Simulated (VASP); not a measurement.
# H3C5 in VASP: a series of runs

The runs below take H3C5 through single point, with PBE.

All numbers are computed with VASP 6.6.1; they aren't measurements. Logs are shortened: lines on timing, memory, paths and dates and some standing lists are left out, and cuts for length are marked.

## 1. The cell of the first run

The cell holds a slab with vacuum, 32 atoms: a = 5.049 Å, b = 5.049 Å, c = 16.136 Å, α = 90.00°, β = 90.00°, γ = 90.00°.

## 2. Single point, PBE

INCAR

```
PREC = Accurate
ENCUT = 520
EDIFF = 1E-7
ISMEAR = 0
SIGMA = 0.02
LREAL = Auto
LASPH = T
NELM = 80
ALGO = Normal
ISIF = 2
LWAVE = F
LCHARG = T
GGA = PE
LELF = T
LVHAR = T
NBANDS = 68
```

KPOINTS

```
Automatic mesh
0
Gamma
  3 3 1
```

POSCAR

```
H3C5
1.0
    5.0487420000      0.0000000000      0.0000000000
    0.0000000000      5.0487420000      0.0000000000
    0.0000000000      0.0000000000     16.1355610000
H C
12 20
Direct
    0.4277868000      0.0000000000      0.0619749000
    0.0722132000      0.0000000000      0.0619749000
    0.9277868000      0.0000000000      0.0619749000
    0.5722132000      0.0000000000      0.0619749000
    0.4277868000      0.5000000000      0.0619749000
    0.0722132000      0.5000000000      0.0619749000
    0.9277868000      0.5000000000      0.0619749000
    0.5722132000      0.5000000000      0.0619749000
    0.7499826396      0.0038511488      0.3815750260
    0.2500190903      0.4961739306      0.3815903584
    0.7499997639      0.4962681293      0.3815787087
    0.2500100159      1.0038663533      0.3816026558
    0.2500000000      0.0000000000      0.1013104000
    0.7500000000      0.0000000000      0.1013104000
    0.2500000000      0.5000000000      0.1013104000
    0.7500000000      0.5000000000      0.1013104000
    0.2500000000      0.2500000000      0.1566230000
    0.7500000000      0.2500000000      0.1566230000
    0.2500000000      0.7500000000      0.1566230000
    0.7500000000      0.7500000000      0.1566230000
   -0.0000054725      0.2500058578      0.2080195944
    0.5000029291      0.2499960517      0.2080187102
    0.0000023888      0.7500039499      0.2163294540
    0.4999992695      0.7499995314      0.2163286083
    0.0000078693      0.0165936844      0.2683240565
    0.4999995427      0.0165838998      0.2683211092
    0.0000081179      0.4834235602      0.2683275620
    0.4999885189      0.4834086899      0.2683267787
    0.2500057201      0.0882061788      0.3187213584
    0.7500068426      0.0882298696      0.3187046702
    0.2499970185      0.4118327481      0.3187178783
    0.7500037731      0.4118796678      0.3187102189
```

Potentials or basis: VASP PAW PBE potentials, release 64 (H, C).

Started as:

```
$ cat potpaw_PBE.64/H/POTCAR potpaw_PBE.64/C/POTCAR > POTCAR
$ mpirun -np 1 vasp_std > vasp.out
```

OUTCAR:

```text
PREC = Accurate
   ENCUT = 520
   EDIFF = 1E-7
   ISMEAR = 0
   LREAL = Auto
   LASPH = T
   NELM = 80
   ISIF = 2
   GGA = PE

 ion  position               nearest neighbor table
   1  0.428  0.000  0.062-   4 0.73  13 1.10
   2  0.072  0.000  0.062-   3 0.73  13 1.10
   3  0.928  0.000  0.062-   2 0.73  14 1.10
   4  0.572  0.000  0.062-   1 0.73  14 1.10
   5  0.428  0.500  0.062-   8 0.73  15 1.10
   6  0.072  0.500  0.062-   7 0.73  15 1.10
   7  0.928  0.500  0.062-   6 0.73  16 1.10
   8  0.572  0.500  0.062-   5 0.73  16 1.10
   9  0.750  0.004  0.382-  30 1.10
  10  0.250  0.496  0.382-  31 1.10
  11  0.750  0.496  0.382-  32 1.10
  12  0.250  0.004  0.382-  29 1.10
  13  0.250  0.000  0.101-   1 1.10   2 1.10  17 1.55  19 1.55
  14  0.750  0.000  0.101-   3 1.10   4 1.10  18 1.55  20 1.55
  15  0.250  0.500  0.101-   5 1.10   6 1.10  17 1.55  19 1.55
  16  0.750  0.500  0.101-   7 1.10   8 1.10  18 1.55  20 1.55
  17  0.250  0.250  0.157-  22 1.51  21 1.51  13 1.55  15 1.55
  18  0.750  0.250  0.157-  21 1.51  22 1.51  14 1.55  16 1.55
[... 12 lines left out ...]
  31  0.250  0.412  0.319-  10 1.10  28 1.54  27 1.54  29 1.63
  32  0.750  0.412  0.319-  11 1.10  27 1.54  28 1.54  30 1.63

  LATTYP: Found a simple tetragonal cell.
 ALAT       =     5.0487420000
 C/A-ratio  =     3.1959567354

  Lattice vectors:

 A1 = (   5.0487420000,   0.0000000000,   0.0000000000)
 A2 = (   0.0000000000,   5.0487420000,   0.0000000000)
 A3 = (   0.0000000000,   0.0000000000,  16.1355610000)

Analysis of symmetry for initial positions (statically):
=====================================================================
 Subroutine PRICEL returns:
 Original cell was already a primitive cell.

 Routine SETGRP: Setting up the symmetry group for a
 simple tetragonal supercell.

 Subroutine GETGRP returns: Found  1 space group operations
 (whereof  1 operations were pure point group operations)
 out of a pool of 16 trial point group operations.

The static configuration has the point symmetry C_1 .

Analysis of symmetry for dynamics (positions and initial velocities):
=====================================================================
 Subroutine PRICEL returns:
 Original cell was already a primitive cell.

 Routine SETGRP: Setting up the symmetry group for a
 simple tetragonal supercell.

 Subroutine GETGRP returns: Found  1 space group operations
[... 146 lines left out ...]
   NSW    =      0    number of steps for IOM
   IBRION =     -1    ionic relax: 0-MD 1-quasi-New 2-CG
   NFREE  =      0    steps in history (QN), initial steepest desc. (CG)
   ISIF   =      2    stress and relaxation
   ISYM   =      2    0-nonsym 1-usesym 2-fastsym
   POTIM  = 0.5000    time-step for ionic-motion
   TEBEG  =    0.0;   TEEND  =   0.0 temperature during run
   PSTRESS=    0.0 pullay stress
   NELECT =      92.0000    total number of electrons
   NUPDOWN=      -1.0000    fix difference up-down
   EMIN   =  10.00;   EMAX   =-10.00  energy-range for DOS
   EFERMI =   0.00;   METHOD = LEGACY
   ISMEAR =     0;   SIGMA  =   0.02  broadening in eV -4-tet -1-fermi 0-gaus
   EFERMI_NEDOS =   21; number of points for ismear=-14 and -15
   IALGO  =     38    algorithm
   IMIX   =      4    mixing-type and parameters
     AMIX     =   0.40;   BMIX     =  1.00
     AMIX_MAG =   1.60;   BMIX_MAG =  1.00
  volume/ion in A,a.u.               =      12.85        86.74
  Fermi-wavevector in a.u.,A,eV,Ry     =   0.993773  1.877959 13.436913  0.987585
  Thomas-Fermi vector in A             =   2.125678
   LORBIT       =      0    0 simple, 1 ext, 2 COOP (PROOUT), +10 PAW based schemes
   GGA     = PE    functional components
   LHFCALC =     F    Hartree Fock is set to
   AEXX    =    0.0000 exact exchange contribution
   IVDW    =     0    specifies the selected vdW correction
   LEPSILON=     F    determine dielectric tensor
   LRPA    =     F    only Hartree local field effects (RPA)
 non-spin polarized calculation
 Gauss-broadening in eV      SIGMA  =   0.02
  energy-cutoff  :      520.00
  volume of cell :      411.29
 maximum number of plane-waves:     11079
 NGX is ok and might be reduce to    40

 number of electron      92.0000006 magnetization

 Free energy of the ion-electron system (eV)
  ---------------------------------------------------
  ext. energy  EPLUGINS =         0.00000000
  ---------------------------------------------------
  free energy    TOTEN  =      -210.76859117 eV

  energy without entropy =     -210.76859117  energy(sigma->0) =     -210.76859117

 E-fermi :   1.3319     XC(G=0):  -5.4375

 val. band max:        1.2316531625   @ k =   0.0000   0.3333   0.0000
 cond. band min:       3.0694925108   @ k =   0.0000   0.0000   0.0000
 fundamental gap:      1.8378393483
 Fermi energy:         1.3319455849

 k-point     1 :       0.0000    0.0000    0.0000
  band No.  band energies     occupation
      1     -19.8985      2.00000
      2     -17.7002      2.00000
      3     -15.6895      2.00000
      4     -15.3346      2.00000
      5     -15.2937      2.00000
      6     -15.2902      2.00000
[... 294 lines left out ...]
     57       6.6034      0.00000
     58       7.2283      0.00000
 [bands above 58 left out]

------------------------ aborting loop because EDIFF is reached ----------------------------------------

  FORCE on cell =-STRESS in cart. coord.  units (eV):
  Direction    XX          YY          ZZ          XY          YZ          ZX
  --------------------------------------------------------------------------------------
  -------------------------------------------------------------------------------------
  Total       70.9280719     -6.8137196     -4.1812895      0.0001784     -0.0139579     -0.0018320
  in kB      276.2983625    -26.5426582    -16.2880989      0.0006949     -0.0543727     -0.0071367
  external PRESSURE =      77.8225351 kB  Pullay stress =       0.0000000 kB

 VOLUME and BASIS-vectors are now :
 -----------------------------------------------------------------------------
  energy-cutoff  :      520.00
  volume of cell :      411.29
      direct lattice vectors                 reciprocal lattice vectors
     5.048742000  0.000000000  0.000000000     0.198069143  0.000000000  0.000000000
     0.000000000  5.048742000  0.000000000     0.000000000  0.198069143  0.000000000
     0.000000000  0.000000000 16.135561000     0.000000000  0.000000000  0.061974914

 POSITION                                       TOTAL-FORCE (eV/Angst)
 -----------------------------------------------------------------------------------
      2.15979      0.00000      1.00000        -8.859142     -0.043999      0.064134
      0.36459      0.00000      1.00000         8.859166     -0.044031      0.064106
      4.68416      0.00000      1.00000        -8.859024     -0.044039      0.064177
      2.88896      0.00000      1.00000         8.859050     -0.043995      0.064197
      2.15979      2.52437      1.00000        -8.859131      0.043967      0.064115
      0.36459      2.52437      1.00000         8.859153      0.043929      0.064125
[... 24 lines left out ...]
      1.26217      2.07924      5.14269         0.001157     -0.000125      0.014966
      3.78658      2.07947      5.14257        -0.000972     -0.002999      0.016329
 -----------------------------------------------------------------------------------
    total drift:                               -0.000373      0.001841      0.034808

  FREE ENERGIE OF THE ION-ELECTRON SYSTEM (eV)
  ---------------------------------------------------
  free  energy   TOTEN  =      -210.7685911691 eV

  energy  without entropy=     -210.7685911691  energy(sigma->0) =     -210.76859117
```

OSZICAR:

```text
N       E                     dE             d eps       ncg     rms          rms(c)
DAV:   1     0.606349471631E+03    0.60635E+03   -0.40970E+04   680   0.115E+03
DAV:   2    -0.150599405483E+03   -0.75695E+03   -0.72236E+03   952   0.280E+02
DAV:   3    -0.223160635393E+03   -0.72561E+02   -0.71950E+02   848   0.852E+01
[... 17 lines left out ...]
DAV:  21    -0.210768588128E+03   -0.38203E-05   -0.17192E-07   568   0.767E-04    0.185E-04
DAV:  22    -0.210768590439E+03   -0.23106E-05   -0.19561E-07   608   0.770E-04    0.238E-04
DAV:  23    -0.210768590823E+03   -0.38447E-06   -0.23044E-08   616   0.593E-04    0.766E-05
DAV:  24    -0.210768591094E+03   -0.27050E-06   -0.20917E-08   560   0.329E-04    0.104E-04
DAV:  25    -0.210768591169E+03   -0.75188E-07   -0.20494E-09   576   0.180E-04
   1 F= -.21076859E+03 E0= -.21076859E+03  d E =-.300808E-13
```

Run time: 5.1 min. Hardware: 1 thread of Intel Xeon Platinum 8124M at 3.00GHz (Skylake/Cascade Lake), shared host; peak memory 0.47 GiB.

What came out:

| Item | Value |
| --- | --- |
| Free energy | -210.7686 eV |
| Largest force | 8.860 eV/Å |
| Band gap on the k mesh | 1.84 eV |

Forces in eV/Å, atoms in the order of the input:
```
H   -8.859 -0.044  0.064
H    8.859 -0.044  0.064
H   -8.859 -0.044  0.064
H    8.859 -0.044  0.064
H   -8.859  0.044  0.064
H    8.859  0.044  0.064
H   -8.859  0.044  0.064
H    8.859  0.044  0.064
H    0.000 -0.009  0.020
H    0.000  0.010  0.020
H    0.000  0.008  0.020
H    0.000 -0.009  0.016
C    0.000 -0.135  0.942
C    0.000 -0.135  0.942
C    0.000  0.134  0.942
C    0.000  0.135  0.942
C    0.000  0.001 -2.775
C    0.000  0.000 -2.775
C    0.000  0.000  0.569
C    0.000  0.000  0.569
C    0.003  0.000 -0.015
C   -0.002  0.001 -0.015
C    0.001  0.000 -0.004
C   -0.001  0.000 -0.003
C   -0.001 -0.031  0.009
C    0.001 -0.030  0.010
C   -0.001  0.035  0.004
C    0.002  0.037  0.003
C    0.000 -0.004  0.015
C   -0.001 -0.006  0.020
C    0.001  0.000  0.015
C   -0.001 -0.003  0.016
```

Caveat: there is no dipole correction, which matters where the two faces differ.

## 3. Single point, PBE

INCAR

```
ALGO = Normal
EDIFF = 1E-6
ENCUT = 520
GGA = PE
ISIF = 2
ISMEAR = 0
LASPH = T
LCHARG = T
LELF = T
LREAL = Auto
LVHAR = T
LWAVE = F
NBANDS = 68
NELM = 60
PREC = Accurate
SIGMA = 0.02
```

KPOINTS

```
k-points
0
Gamma
  3 3 1
```

POSCAR

```
H3C5
1.0
    5.0487420000      0.0000000000      0.0000000000
    0.0000000000      5.0487420000      0.0000000000
    0.0000000000      0.0000000000     16.1355610000
H C
12 20
Direct
    0.4277868800      0.0000000000      0.0619749100
    0.0722131600      0.0000000000      0.0619749100
    0.9277869200      0.0000000000      0.0619749100
    0.5722132000      0.0000000000      0.0619749100
    0.4277868800      0.5000000400      0.0619749100
    0.0722131600      0.5000000400      0.0619749100
    0.9277869200      0.5000000400      0.0619749100
    0.5722132000      0.5000000400      0.0619749100
    0.7502060896      0.0037883786      0.3815534930
    0.2499046140      0.4961131197      0.3815871695
    0.7499745675      0.4959126527      0.3816109337
    0.2499507326      1.0036427286      0.3815918618
    0.2500000200      0.0000000000      0.1013103900
    0.7500000600      0.0000000000      0.1013103900
    0.2500000200      0.5000000400      0.1013103900
    0.7500000600      0.5000000400      0.1013103900
    0.2500000200      0.2500000200      0.1566230000
    0.7500000600      0.2500000200      0.1566230000
    0.2500000200      0.7500000600      0.1566230000
    0.7500000600      0.7500000600      0.1566230000
    0.0000242697      0.2499718852      0.2080020626
    0.4999876808      0.2499404203      0.2080080795
   -0.0000105117      0.7499576568      0.2163032402
    0.4999846694      0.7499459377      0.2163050169
   -0.0000110329      0.0165685865      0.2682745778
    0.4999795324      0.0165040644      0.2682839049
   -0.0000423322      0.4833232136      0.2682966347
    0.4999447296      0.4833088530      0.2683139272
    0.2499490855      0.0880192912      0.3187156605
    0.7499875330      0.0881054606      0.3186869039
    0.2499261985      0.4117482181      0.3187163795
    0.7499391798      0.4117194374      0.3187196059
```

Potentials or basis: VASP PAW PBE potentials, release 64 (H, C).

Started as:

```
$ cat potpaw_PBE.64/H/POTCAR potpaw_PBE.64/C/POTCAR > POTCAR
$ mpirun -np 1 vasp_std > vasp.out
```

OUTCAR:

```text
EDIFF = 1E-6
   ENCUT = 520
   GGA = PE
   ISIF = 2
   ISMEAR = 0
   LASPH = T
   LREAL = Auto
   NELM = 60
   PREC = Accurate

 ion  position               nearest neighbor table
   1  0.428  0.000  0.062-   4 0.73  13 1.10
   2  0.072  0.000  0.062-   3 0.73  13 1.10
   3  0.928  0.000  0.062-   2 0.73  14 1.10
   4  0.572  0.000  0.062-   1 0.73  14 1.10
   5  0.428  0.500  0.062-   8 0.73  15 1.10
   6  0.072  0.500  0.062-   7 0.73  15 1.10
   7  0.928  0.500  0.062-   6 0.73  16 1.10
   8  0.572  0.500  0.062-   5 0.73  16 1.10
   9  0.750  0.004  0.382-  30 1.10
  10  0.250  0.496  0.382-  31 1.10
  11  0.750  0.496  0.382-  32 1.10
  12  0.250  0.004  0.382-  29 1.10
  13  0.250  0.000  0.101-   1 1.10   2 1.10  19 1.55  17 1.55
  14  0.750  0.000  0.101-   4 1.10   3 1.10  20 1.55  18 1.55
  15  0.250  0.500  0.101-   5 1.10   6 1.10  19 1.55  17 1.55
  16  0.750  0.500  0.101-   8 1.10   7 1.10  20 1.55  18 1.55
  17  0.250  0.250  0.157-  21 1.51  22 1.51  13 1.55  15 1.55
  18  0.750  0.250  0.157-  21 1.51  22 1.51  14 1.55  16 1.55
[... 12 lines left out ...]
  31  0.250  0.412  0.319-  10 1.10  27 1.54  28 1.54  29 1.63
[... 234 lines left out ...]
 k-point     1 :       0.0000    0.0000    0.0000
  band No.  band energies     occupation
      1     -19.8994      2.00000
      2     -17.6994      2.00000
      3     -15.6906      2.00000
      4     -15.3353      2.00000
      5     -15.2939      2.00000
      6     -15.2916      2.00000
[... 294 lines left out ...]
     57       6.6036      0.00000
     58       7.2326      0.00000
 [bands above 58 left out]

------------------------ aborting loop because EDIFF is reached ----------------------------------------

  FORCE on cell =-STRESS in cart. coord.  units (eV):
  Direction    XX          YY          ZZ          XY          YZ          ZX
  --------------------------------------------------------------------------------------
  -------------------------------------------------------------------------------------
  Total       70.9309161     -6.8022554     -4.1505797      0.0078749      0.0295089      0.0145641
  in kB      276.3094418    -26.4979999    -16.1684697      0.0306764      0.1149509      0.0567340
  external PRESSURE =      77.8809908 kB  Pullay stress =       0.0000000 kB

 VOLUME and BASIS-vectors are now :
 -----------------------------------------------------------------------------
  energy-cutoff  :      520.00
  volume of cell :      411.29
      direct lattice vectors                 reciprocal lattice vectors
     5.048742000  0.000000000  0.000000000     0.198069143  0.000000000  0.000000000
     0.000000000  5.048742000  0.000000000     0.000000000  0.198069143  0.000000000
     0.000000000  0.000000000 16.135561000     0.000000000  0.000000000  0.061974914

 POSITION                                       TOTAL-FORCE (eV/Angst)
 -----------------------------------------------------------------------------------
      2.15979      0.00000      1.00000        -8.859284     -0.043866      0.064296
      0.36459      0.00000      1.00000         8.859249     -0.044023      0.064171
      4.68416      0.00000      1.00000        -8.859293     -0.043975      0.064257
      2.88896      0.00000      1.00000         8.859261     -0.043935      0.064135
      2.15979      2.52437      1.00000        -8.859375      0.043983      0.064149
      0.36459      2.52437      1.00000         8.859277      0.043866      0.064244
[... 24 lines left out ...]
      1.26181      2.07881      5.14267         0.003304     -0.001944      0.009484
      3.78625      2.07867      5.14272         0.003980     -0.000225      0.003091
 -----------------------------------------------------------------------------------
    total drift:                                0.002143     -0.004813      0.032891

  FREE ENERGIE OF THE ION-ELECTRON SYSTEM (eV)
  ---------------------------------------------------
  free  energy   TOTEN  =      -210.7685011342 eV

  energy  without entropy=     -210.7685011342  energy(sigma->0) =     -210.76850113
```

Run time: 4.8 min. Hardware: 1 thread of Intel Xeon Platinum 8124M at 3.00GHz (Skylake/Cascade Lake), shared host; peak memory 0.47 GiB.

What came out:

```
Free energy            : -210.7685 eV
Largest force          : 8.860 eV/Å
Band gap on the k mesh : 1.84 eV
```

Forces on the atoms (eV/Å):
```
H   -8.859 -0.044  0.064
H    8.859 -0.044  0.064
H   -8.859 -0.044  0.064
H    8.859 -0.044  0.064
H   -8.859  0.044  0.064
H    8.859  0.044  0.064
H   -8.859  0.044  0.064
H    8.859  0.044  0.064
H   -0.004 -0.013  0.022
H    0.000  0.010  0.019
H    0.000  0.013  0.018
H   -0.001 -0.009  0.015
C    0.000 -0.134  0.940
C   -0.001 -0.134  0.940
C    0.000  0.135  0.939
C   -0.001  0.134  0.940
C    0.002 -0.001 -2.784
C    0.000 -0.002 -2.782
C   -0.001 -0.005  0.560
C   -0.001 -0.005  0.561
C   -0.006  0.001 -0.014
C   -0.001  0.003 -0.012
C   -0.001  0.001  0.002
C    0.000 -0.001  0.004
C    0.000 -0.043  0.027
C   -0.001 -0.035  0.029
C    0.000  0.041  0.025
C    0.002  0.040  0.016
C    0.006  0.009  0.004
C    0.002  0.000  0.007
C    0.003 -0.002  0.009
C    0.004  0.000  0.003
```

Caveat: there is no dipole correction, which matters where the two faces differ.
